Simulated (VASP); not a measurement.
PtS2: single point with PBEsol

PtS2:

```
Pt S
1.0
     3.53658    0.00000    0.00000
    -1.76829    3.06277    0.00000
     0.00000    0.00000    4.78293
Pt S
1 2
Direct
  0.00000 0.00000 0.00000
  0.33333 0.66667 0.25164
  0.66667 0.33333 0.74836
```

This cell differs from its parent crystal: in-plane strain -0.01.

```
Program                : VASP 6.6.1
Task                   : single point
Functional             : PBEsol
Potentials or basis    : VASP PAW PBE potentials, release 64 (Pt, S)
Cutoff                 : 500 eV
k mesh                 : 10 × 10 × 6
Occupations            : gaussian, width 0.01 eV
Spin                   : no spin polarisation
Dipole correction      : no
Further INCAR settings : ALGO = Normal; EDIFF = 1e-06; NBANDS = 18
```

```yaml
Pressure: 2.7 GPa
Largest_force: 0.122 eV/Å
Band_gap_on_the_k_mesh: 0.27 eV (least direct gap 0.94 eV)
```

Forces on the atoms (eV/Å):
```
Pt   0.000  0.000  0.000
S    0.000  0.000  0.122
S    0.000  0.000 -0.122
```

Stress tensor (GPa, compression positive):
```
3.35 0.00 0.00
0.00 3.35 0.00
0.00 0.00 1.36
```

Levels at points of the mesh, in eV from the valence-band top:
```
           k point  band 7  band 8  band 9  band 10  band 11  band 12  band 13  band 14  band 15  band 16
(0.00, 0.00, 0.00)   -4.28   -2.43   -1.46    -1.46     0.00     1.54     1.54     3.80     5.23     7.50
(0.50, 0.00, 0.00)   -3.98   -3.86   -3.56    -3.45    -2.86     1.01     2.45     5.31     6.17     7.43
(0.00, 0.00, 0.50)   -4.32   -3.22   -1.88    -1.88    -1.37     2.45     2.45     5.19     6.96     7.06
(0.50, 0.00, 0.50)   -3.63   -3.58   -3.19    -3.16    -1.57     1.11     1.91     4.81     5.05     7.38
```

It took 32 s on 1 thread of Intel Xeon 8481C, with other jobs on the host, peak memory 0.21 GiB.

Caveat: the cell differs from its parent crystal (in-plane strain -0.01); the PAW data sets were made with another functional, which shifts forces and pressure a little; spin-orbit coupling is left out, which moves the levels of the heavy elements. A k mesh can miss the band edges.
